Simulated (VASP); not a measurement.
A run of VASP 6.6.1 is set up as follows.

File INCAR:

```
SYSTEM = NbP
  PREC = Accurate
  ENCUT = 520
  EDIFF = 1E-7
  ISMEAR = -1
  SIGMA = 0.05
  LREAL = .FALSE.
  LASPH = .TRUE.
  NELM = 150
  ALGO = Normal
  ISIF = 2
  LWAVE = .FALSE.
  LCHARG = .TRUE.
  LMAXMIX = 4
  LDAU = .TRUE.
  LDAUTYPE = 2
  LDAUL = 2 -1
  LDAUU = 1 0
  LDAUJ = 0 0
  LDAUPRINT = 1
  LELF = .TRUE.
  LVHAR = .TRUE.
  NBANDS = 26
```

Contents of KPOINTS:

```
regular mesh
0
G
  11 11 11
  0 0 0
```

The input POSCAR:

```
NbP
1.0
   -1.6749232544      1.6749232544      5.7401081759
    1.6749232544     -1.6749232544      5.7401081759
    1.6749232544      1.6749232544     -5.7401081759
Nb P
2 2
Direct
    0.2498808000      0.7498808000      0.5000000000
    0.4998808000      0.4998808000      0.0000000000
    0.8327477700      0.3327477700      0.5000000000
    0.0827477700      0.0827477700      0.0000000000
```

Potentials or basis: VASP PAW LDA potentials, release 64 (Nb_sv, P).

Launch:

```bash
$ cat potpaw_LDA.64/Nb_sv/POTCAR potpaw_LDA.64/P/POTCAR > POTCAR
$ mpirun -np 1 vasp_std > vasp.out
```

Q: Estimate the pressure.

A: -8.1 GPa.

Q: Estimate the largest force.

A: 0.012 eV/Å.

Q: Predict the band gap on the k mesh.

A: Zero (filled and empty bands touch).

Eigenvalues of the final occupation matrices:
| site | spin | trace | eigenvalues |
| --- | --- | --- | --- |
| site 1 d | 1 | 1.22 | 0.23 0.24 0.25 0.25 0.25 |
| site 1 d | 2 | 1.22 | 0.23 0.24 0.25 0.25 0.25 |
| site 2 d | 1 | 1.22 | 0.23 0.24 0.25 0.25 0.25 |
| site 2 d | 2 | 1.22 | 0.23 0.24 0.25 0.25 0.25 |

Caveat: the cell stands under tension; U without spin polarisation on a metal has little footing; the U is typed as a test and isn't derived for this compound.

Timing: the LDA+U single point behind this (4 atoms in its input) took 5.6 min on one MPI rank of Intel Xeon Platinum 8488C (Sapphire Rapids). The host was shared with other jobs.
